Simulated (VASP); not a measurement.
PbS:

```xyz
4
Lattice="2.0800 -5.9913 0.0000 2.0800 5.9913 0.0000 0.0000 0.0000 4.2793" Properties=species:S:1:pos:R:3 pbc="T T T"
Pb    2.0800    4.4268    1.0698
Pb    2.0800   -4.4268    3.2095
S     2.0800    1.7399    1.0698
S     2.0800   -1.7399    3.2095
```

Base run:

| Quantity | Value |
| --- | --- |
| Program | VASP 6.6.1 |
| Functional | PBE exchange alone |
| Potentials or basis | VASP PAW PBE potentials, release 64 (Pb_d, S) |
| Cutoff | 520 eV |
| k mesh | 7 × 7 × 6 |
| Occupations | fermi-dirac, width 0.05 eV |
| Spin | no spin polarisation |

Its results: band gap on the k mesh 1.32 eV (least direct gap 1.53 eV); pressure 10.2 GPa; largest force 0.498 eV/Å.

Question: The run is repeated on the same cell with these changes: functional from PBE exchange alone to B3LYP; k mesh from 7 × 7 × 6 to 4 × 4 × 3. What comes out?

Answer: Band gap on the k mesh 2.22 eV (least direct gap 2.51 eV); pressure 2.9 GPa; largest force 0.081 eV/Å.

Several settings changed at once.

Caveats: some runs use coarse meshes; spin-orbit coupling is left out, which moves the levels of the heavy elements; the cell stands under pressure (at least some runs); the PAW data sets were made with another functional, which shifts forces and pressure a little (at least some runs).

A k mesh can miss the band edges.

Of two timed runs behind this (inputs of 4 atoms), the shorter needed 79 s of wall time and the longer 45 min, on 1 to 4 MPI ranks of AMD EPYC 7R13 (Zen 3) or Intel Xeon 6975P-C (Granite Rapids). Of these: B3LYP single point, 45 min on 4 MPI ranks. Launch command of the longer: `mpirun -np 4 vasp_std > vasp.out`. The hosts were shared with other jobs.
